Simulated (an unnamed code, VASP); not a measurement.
Two plane-wave programs on ZrAl2N3

```
Zr Al N
1.0
     3.25515    0.00000    0.00000
    -1.62757    2.81904    0.00000
     0.00000    0.00000    8.06928
Zr Al N
1 2 3
Cartesian
  0.0000 1.8794 5.4270
  0.0000 0.0000 0.0769
  1.6276 0.9397 2.5683
  0.0000 1.8794 7.6125
  1.6276 0.9397 4.4981
  0.0000 0.0000 2.0077
```

Alike in both runs: task single point; functional PBE; k mesh 6 × 6 × 2; occupations gaussian, width 0.1 eV; collinear spin.

|  | VASP | unnamed code |
| --- | --- | --- |
| version | VASP 6.6.1 | unnamed code |
| potentials or method | VASP PAW PBE potentials, release 64 (Zr_sv, Al, N) | scalar-relativistic, plane waves, PAW |
| plane-wave cutoff (eV) | 520 | 420 |
| valence electrons in the cell | 33 | 33 |

|  | VASP | unnamed code | unnamed code less VASP |
| --- | --- | --- | --- |
| gap on the k mesh at the Fermi level (eV) | none | none | - |
| pressure (GPa) | -0.4 | -0.3 | +0.08 |
| traceless stress, the component that is largest in VASP (GPa) | 0.45 | 0.42 | -0.027 |
| rms of the force components (eV/Å) | 0.095 | 0.087 | -0.0079 |
| net moment per atom (μB) | 0.11 | 0.11 | 0.000 |
| size of the moment on the site where the two differ most (μB) | 0.25 | 0.13 | -0.121 |

Site moments also hang on the region over which each program counts them. Atom by atom the forces differ by 0.010 eV/Å (rms over components). A gap of «none» marks a metal or a gap that the smearing closes.

The k mesh is coarse, so the values compare programs but aren't converged.

How long it took:

- unnamed code: 12 s of wall time on 1 thread of an Intel Xeon Platinum 8259CL (Skylake/Cascade Lake), started by `dft run input.yaml --threads 1 --pin off --max-ram 2560MiB --backend cpu --events-out ev --progress --plain --runs-dir out`.

Each time is that of a single run on a shared host, so it is rough. A time includes anything else that the run computed. The unnamed code was a development build.
